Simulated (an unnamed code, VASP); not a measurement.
## One calculation of SnS2, two programs

```
S Sn
1.0
     3.59100    0.00000    0.00000
    -1.79550    3.10990    0.00000
     0.00000    0.00000   31.91554
S Sn
2 1
Cartesian
  0.0000 0.0000 14.3582
  1.7955 1.0366 17.5582
  0.0000 2.0733 15.9582
```

Alike in both runs: task single point; functional PBE; dispersion D3(BJ); k mesh 9 × 9 × 1; occupations gaussian, width 0.02 eV; no spin polarisation.

```csv
,VASP,unnamed code
version,VASP 6.6.1,unnamed code
potentials or method,"VASP PAW PBE potentials, release 64 (S, Sn_d), cutoff 400 eV","scalar-relativistic, plane waves, PAW"
valence electrons in the cell,26,26
```

|  | VASP | unnamed code | unnamed code less VASP |
| --- | --- | --- | --- |
| gap on the k mesh at the Fermi level (eV) | 1.23 | 1.23 | 0.000 |
| least direct gap on the mesh (eV) | 1.62 | 1.62 | 0.000 |
| rms of the force components (eV/Å) | 0.465 | 0.462 | -0.0034 |

The unnamed code's warnings: structure snapped to symmetry.

How long it took:

|  | VASP | unnamed code |
| --- | --- | --- |
| wall time | not given | 4.3 s |
| run on | 1 core | 1 thread |
| processor | Intel Xeon 6975P-C (Granite Rapids) | Intel Xeon Platinum 8488C (Sapphire Rapids) |
| launch command | `mpirun -np 1 vasp_std > vasp.out` | `dft run input.yaml --threads 1 --pin off --max-ram 3072MiB --backend cpu --events-out ev --progress --plain --runs-dir out` |

Each time is that of a single run on a host shared with other jobs, which can slow it. A run may also have computed things that aren't shown. The unnamed code was a development build.
